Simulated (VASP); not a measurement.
Set up this calculation in VASP 6.6.1, as the native input.

```yaml
Task: relaxation of cell and atoms
Functional: PBE
Potentials_or_basis: VASP PAW PBE potentials, release 64 (B, N)
Cutoff: 600 eV
k_mesh: 12 × 12 × 4
Occupations: gaussian, width 0.02 eV
Spin: no spin polarisation
Dipole_correction: no
Further_INCAR_settings: ALGO = Normal; EDIFF = 1e-07; IBRION = 2; EDIFFG = -0.002; NSW = 100; ISIF = 3
```

The structure of BN lies in POSCAR:

```
BN
1.0
    2.5115646101      0.0000000000      0.0000000000
   -1.2557823051      2.1750787556      0.0000000000
    0.0000000000      0.0000000000      7.8272878119
B N
2 2
Direct
    0.3333333333      0.6666666667      0.0000000000
    0.6666666667      0.3333333333      0.5000000000
    0.3333333333      0.6666666667      0.5000000000
    0.6666666667      0.3333333333      1.0000000000
```

One way to write it, as run:

INCAR

```
  ALGO = Normal
  EDIFF = 1E-7
  EDIFFG = -0.002
  ENCUT = 600
  GGA = PE
  GGA_COMPAT = False
  IBRION = 2
  ISIF = 3
  ISMEAR = 0
  LASPH = True
  LCHARG = False
  LREAL = False
  LWAVE = False
  NELM = 120
  NELMIN = 4
  NSW = 100
  PREC = Accurate
  SIGMA = 0.02
```

KPOINTS

```
k-points
0
Gamma
  12 12 4
```

Potentials or basis: VASP PAW PBE potentials, release 64 (B, N).

Run with:

```sh
$ cat potpaw_PBE.64/B/POTCAR potpaw_PBE.64/N/POTCAR > POTCAR
$ mpirun -np 1 vasp_std > vasp.out
```

It gave:

```
Relaxed volume                        : 10.76 Å³/atom
Relaxed cell                          : a = 2.512 Å, b = 2.512 Å, c = 7.875 Å, α = 90.00°, β = 90.00°, γ = 120.00°
Space group after relaxing (to 0.1 Å) : P6_3/mmc (No. 194)
Energy gained by relaxing             : 0.0 meV/atom
Ionic steps                           : 10
Pressure after relaxing               : 0.0 GPa
Band gap on the k mesh                : 4.51 eV (least direct gap 4.65 eV)
```

Caveat: this functional lacks dispersion, which binds layers or chains, so the pressure and a relaxed spacing across them are unreliable.

Run time: 2.7 min on 1 thread of Intel Xeon 8481C, on a shared host, peak memory 0.18 GiB.
